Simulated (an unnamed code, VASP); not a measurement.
# Ti3Zn in VASP and in the unnamed code

```
CELL_PARAMETERS angstrom
4.01162 -0.03562 -0.03562
-0.03562 4.01162 -0.03562
-0.03562 -0.03562 4.01162
ATOMIC_POSITIONS crystal
Ti 0.00000 0.50000 0.50000
Ti 0.50000 0.00000 0.50000
Ti 0.50000 0.50000 0.00000
Zn 0.00000 0.00000 0.00000
```

Alike in both runs: task single point; functional LDA; k mesh 12 × 12 × 12; occupations gaussian, width 0.15 eV; no spin polarisation.

|  | VASP | unnamed code |
| --- | --- | --- |
| version | VASP 6.6.1 | unnamed code |
| potentials or method | VASP PAW LDA potentials, release 64 (Ti_sv, Zn) | scalar-relativistic, plane waves, PAW |
| plane-wave cutoff (eV) | 520 | 520 |
| valence electrons in the cell | 48 | 48 |

|  | VASP | unnamed code | unnamed code less VASP |
| --- | --- | --- | --- |
| gap on the k mesh at the Fermi level (eV) | none | none | - |
| pressure (GPa) | -8.4 | -8.5 | -0.16 |
| traceless stress, the component that is largest in VASP (GPa) | 0.93 | 0.93 | -0.003 |

LDA's correlation is that of Perdew and Zunger in VASP and of Perdew and Wang (1992) in the unnamed code. A gap of «none» marks a metal or a gap that the smearing closes.

Run times:

|  | VASP | unnamed code |
| --- | --- | --- |
| wall time | not given | 7.6 s |
| run on | 1 core | 2 threads |
| processor | Intel Xeon 6975P-C (Granite Rapids) | Intel Xeon Platinum 8488C (Sapphire Rapids) |
| launch command | `mpirun -np 1 vasp_std > vasp.out` | `dft run input.yaml --threads 2 --pin off --max-ram 4096MiB --backend cpu --events-out ev --progress --plain --runs-dir out` |

Each run was timed once on a host shared with other jobs, which can slow it. A run may also have computed things that aren't shown. The unnamed code was a development build. These times show the scale of the cost.
